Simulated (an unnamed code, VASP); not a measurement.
# AgBr in VASP and in the unnamed code

INCAR

```
SYSTEM = AgBr
PREC = Accurate
ENCUT = 500
EDIFF = 1E-6
ISMEAR = -1
SIGMA = 0.03
LREAL = .FALSE.
LASPH = .TRUE.
NELM = 120
ALGO = Normal
ISIF = 2
LWAVE = .FALSE.
LCHARG = .FALSE.
NBANDS = 16
GGA_COMPAT = .FALSE.
```

Contents of KPOINTS:

```
Automatic mesh
0
G
  7 7 7
  0 0 0
```

File POSCAR:

```
AgBr
1.0
    0.0000000000      2.8571895000      2.8860500000
    2.8571895000      0.0000000000      2.8860500000
    2.8571895000      2.8571895000      0.0000000000
Ag Br
1 1
Direct
    0.5000000000      0.5000000000      0.5000000000
    0.0000000000      0.0000000000      0.0000000000
```

Input for the unnamed code:

```yaml
crystal:
  lattice:
    - [0.0, 2.8571895, 2.88605]
    - [2.8571895, 0.0, 2.88605]
    - [2.8571895, 2.8571895, 0.0]
  atoms:
    - { symbol: Ag, position: [0.5, 0.5, 0.5] }
    - { symbol: Br, position: [0.0, 0.0, 0.0] }
kpoints:
  mp_grid: { grid: [7, 7, 7] }
  band_path:
    path:
      - [0.0, 0.0, 0.0]
      - [0.0, 0.5, 0.5]
      - [0.25, 0.75, 0.5]
      - [0.0, 0.5, 0.0]
      - [0.0, 0.0, 0.0]
      - [0.5, 0.5, 0.0]
      - [0.3725125, 0.6274875, 0.0]
      - [-0.3725125, 0.3725125, 0.0]
      - [0.0, 0.0, 0.0]
    npoints: 5
scf:
  occupations: { method: fermi_dirac, width: 0.03 }
hamiltonian:
  xc: lda
  pseudopotentials: { kind: all_electron, lapw: { basis_error: 0.0005 } }
output:
  forces: true
  stress: true
  eigenvalues: true
```

Change from the starting cell: equal xx and yy strain of -1 %.

Alike in both runs: task single point; functional LDA; k mesh 7 × 7 × 7; occupations fermi-dirac, width 0.03 eV; no spin polarisation.

|  | VASP | unnamed code |
| --- | --- | --- |
| version | VASP 6.6.1 | unnamed code |
| potentials or method | VASP PAW LDA potentials, release 64 (Ag, Br), cutoff 500 eV | all-electron LAPW, scalar-relativistic |

The unnamed code gave:

- pressure (GPa): -4.0
- traceless stress, the component that is largest in VASP (GPa): -0.13

**Question.** Which values does VASP return?

**Answer.** Pressure (GPa): -4.0; traceless stress, the component that is largest in VASP (GPa): -0.14.

LDA's correlation is that of Perdew and Zunger in VASP and of Perdew and Wang (1992) in the unnamed code. The unnamed code ran all-electron here, and VASP with PAW potentials.

Cost of the runs:

|  | VASP | unnamed code |
| --- | --- | --- |
| wall time | not given | 11 s |
| run on | 1 core | 1 thread |
| processor | Intel Xeon 8259CL | Arm Neoverse V2 |
| launch command | `mpirun -np 1 vasp_std > vasp.out` | `dft run input.yaml --threads 1 --pin off --max-ram 3072MiB --backend cpu --events-out ev --progress --plain --runs-dir out` |

Each run was timed once on a host shared with other jobs, which can slow it. A run may also have computed things that aren't shown. The unnamed code was a development build.
